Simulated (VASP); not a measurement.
Input of a VASP 6.6.1 run:

INCAR

```
SYSTEM = GaSb
PREC = Accurate ; ENCUT = 500
EDIFF = 1E-7 ; ISMEAR = 0
SIGMA = 0.02 ; LREAL = .FALSE.
LASPH = .TRUE. ; NELM = 120
ALGO = Normal ; ISIF = 3
LWAVE = .FALSE. ; LCHARG = .FALSE.
GGA = PS ; IBRION = 2
NSW = 80 ; EDIFFG = -0.02
PSTRESS = 20.0 ; GGA_COMPAT = .FALSE.
NELMIN = 4
```

KPOINTS

```
regular mesh
0
G
  6 6 6
  0 0 0
```

Contents of POSCAR:

```
GaSb
1.0
    0.0000000000      3.0590000000      3.0590000000
    3.0590000000      0.0000000000      3.0590000000
    3.0590000000      3.0590000000      0.0000000000
Ga Sb
1 1
Direct
    0.0000000000      0.0000000000      0.0000000000
    0.2500000000      0.2500000000      0.2500000000
```

Potentials or basis: VASP PAW PBE potentials, release 64 (Ga_d, Sb).

The run is started by

```bash
$ cat potpaw_PBE.64/Ga_d/POTCAR potpaw_PBE.64/Sb/POTCAR > POTCAR
$ mpirun -np 1 vasp_std > vasp.out
```

Q: Estimate the relaxed cell.

A: a = 4.271 Å, b = 4.271 Å, c = 4.271 Å, α = 60.00°, β = 60.00°, γ = 60.00°.

Q: What does it give for the relaxed volume?

A: 27.54 Å³/atom.

Q: Estimate the space group after relaxing (to 0.1 Å).

A: F-43m (No. 216).

Step by step:
```tsv
step	energy change (eV)	largest force (eV/Å)	pressure (GPa)	volume (Å³)
1	0.0000	0.0000	0.03	57.25
2	0.0234	0.0000	2.87	54.38
3	0.0125	0.0000	2.05	55.09
```

Caveat: the cell is relaxed towards a set pressure, so the run minimises the enthalpy, not the energy; the PAW data sets were made with another functional, which shifts forces and pressure a little.

The PBEsol cell relaxation behind this (2 atoms in its input) took 32 s of wall time on one MPI rank of Intel Xeon 8481C. The host was shared with other jobs, which can slow a run.
